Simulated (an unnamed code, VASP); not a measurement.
# Ta: VASP beside the unnamed code

File INCAR:

```
PREC = Accurate
ENCUT = 520
EDIFF = 1E-6
ISMEAR = -1
SIGMA = 0.1
LREAL = False
LASPH = True
NELM = 100
ALGO = Normal
ISIF = 2
LWAVE = False
LCHARG = False
NBANDS = 12
```

The input KPOINTS:

```
regular mesh
0
Gamma
  13 13 13
```

File POSCAR:

```
Ta
1.0
    2.6837561437      0.0000000000      0.0000000000
    0.0000000000      2.6837561437      0.0000000000
    0.0000000000      0.0000000000      2.6837561437
Ta
1
Direct
    0.0000000000      0.0000000000      0.0000000000
```

Input for the unnamed code:

```yaml
crystal:
  lattice:
    - [2.6837561437, 0.0, 0.0]
    - [0.0, 2.6837561437, 0.0]
    - [0.0, 0.0, 2.6837561437]
  atoms:
    - { symbol: Ta, position: [0.0, 0.0, 0.0] }
hamiltonian:
  xc: lda
  pseudopotentials:
    kind: paw
    paw:
      Ta: "pseudopotentials/Ta.paw"
basis:
  ecutwfc: 420
  fft_grid_basis: typed
kpoints:
  mp_grid: { grid: [13, 13, 13], shift: [0, 0, 0] }
magnetization:
  spin_polarized: false
scf:
  occupations: { method: fermi_dirac, width: 0.1 }
  lower_state_search: "off"
output:
  stress: true
```

Alike in both runs: task single point; functional LDA; k mesh 13 × 13 × 13; occupations fermi-dirac, width 0.1 eV; no spin polarisation.

|  | VASP | unnamed code |
| --- | --- | --- |
| version | VASP 6.6.1 | unnamed code |
| potentials or method | VASP PAW LDA potentials, release 64 (Ta_pv), cutoff 520 eV | plane waves (420 eV) with PAW, scalar-relativistic |
| valence electrons in the cell | 11 | 13 |

VASP gave:

```
pressure (GPa) : 0.4
```

Q: Which values does the unnamed code return?

A: Pressure (GPa): -0.2.

LDA's correlation is that of Perdew and Zunger in VASP and of Perdew and Wang (1992) in the unnamed code. VASP's potentials hold 11 valence electrons a cell and the unnamed code's 13, so a difference there can come from the potentials and not from the codes.

Neither program's run includes spin-orbit coupling.
